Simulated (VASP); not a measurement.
Here is a VASP 6.6.1 calculation.

INCAR

```
SYSTEM = Mn3O
PREC     = Accurate       ! precision mode
ENCUT    = 600            ! plane-wave cutoff, eV
EDIFF    = 1E-6           ! SCF threshold, eV
ISMEAR   = -1             ! smearing method
SIGMA    = 0.15           ! smearing width, eV
LREAL    = .False.        ! projectors in reciprocal space
LASPH    = .True.         ! aspherical terms in the spheres
NELM     = 120            ! most SCF steps
ALGO     = Normal         ! electronic algorithm
ISIF     = 2              ! what is computed and relaxed
LWAVE    = .False.        ! write WAVECAR
LCHARG   = .False.        ! write CHGCAR
GGA      = PE             ! functional
NBANDS   = 30             ! bands
GGA_COMPAT= .False.
```

Contents of KPOINTS:

```
Automatic mesh
0
Gamma
  2 2 2
  0.5 0.5 0.5
```

Contents of POSCAR:

```
Mn3O
1.0
    3.2708610000     -0.0293250000      0.0055960000
   -0.0293250000      3.3120270000     -0.1771680000
    0.0055960000     -0.1771680000      3.1968100000
O Mn
1 3
Direct
    0.5394920000      0.4389510000      0.5756450000
    0.4935800000      0.9419520000      1.0593810000
    1.0353740000      0.4354970000      1.0577630000
    0.9961340000      0.9323540000      0.5404590000
```

Potentials or basis: VASP PAW PBE potentials, release 64 (O, Mn_pv).

Run with:

```bash
$ cat potpaw_PBE.64/O/POTCAR potpaw_PBE.64/Mn_pv/POTCAR > POTCAR
$ mpirun -np 1 vasp_std > vasp.out
```

(1) What does it give for the band gap on the k mesh?

(2) What does it give for the pressure?

(3) Estimate the largest force.

## Answers

(1) zero (an odd number of electrons rules out a gap without spin polarisation).

(2) 56.3 GPa.

(3) 1.450 eV/Å.

Caveat: the k points lie up to 0.99 Å⁻¹ apart, too coarse for converged energies and pressures of a metal; the run has no spin polarisation; forces of over 1 eV/Å act on the atoms, so gaps and moduli don't describe the material at rest.

A run of the PBE single point behind this (4 atoms in its input) took 7.2 s (wall time) on one MPI rank of Intel Xeon 8481C. The host was shared with other jobs, which can slow a run.
